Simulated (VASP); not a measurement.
Input of a VASP 6.6.1 run:

File INCAR:

```
  PREC = Accurate
  ENCUT = 500
  EDIFF = 1E-6
  ISMEAR = 0
  SIGMA = 0.1
  LREAL = F
  LASPH = T
  NELM = 120
  ALGO = Normal
  ISIF = 2
  LWAVE = F
  LCHARG = F
  GGA = PS
  NBANDS = 16
  GGA_COMPAT = F
```

The input KPOINTS:

```
Automatic mesh
0
Gamma
  12 12 12
```

The input POSCAR:

```
HgTe
1.0
    0.0000000000      3.1539888620      3.1539888620
    3.1539888620      0.0000000000      3.1539888620
    3.1539888620      3.1539888620      0.0000000000
Hg Te
1 1
Direct
    0.0000000000      0.0000000000      0.0000000000
    0.2500000000      0.2500000000      0.2500000000
```

Potentials or basis: VASP PAW PBE potentials, release 64 (Hg, Te).

Launch:

```bash
$ cat potpaw_PBE.64/Hg/POTCAR potpaw_PBE.64/Te/POTCAR > POTCAR
$ mpirun -np 1 vasp_std > vasp.out
```

(1) Predict the pressure.

(2) Predict the band gap on the k mesh.

Results:

(1) 5.2 GPa.

(2) zero (filled and empty bands touch).

Caveat: the cell stands under pressure; semilocal functionals underestimate gaps, and a narrow one can read as zero; the PAW data sets were made with another functional, which shifts forces and pressure a little; spin-orbit coupling is left out, which moves the levels of the heavy elements.

Run time: the PBEsol single point behind this (2 atoms in its input) took 79 s of wall time on one MPI rank of Intel Xeon (Emerald Rapids). The host was shared with other jobs.
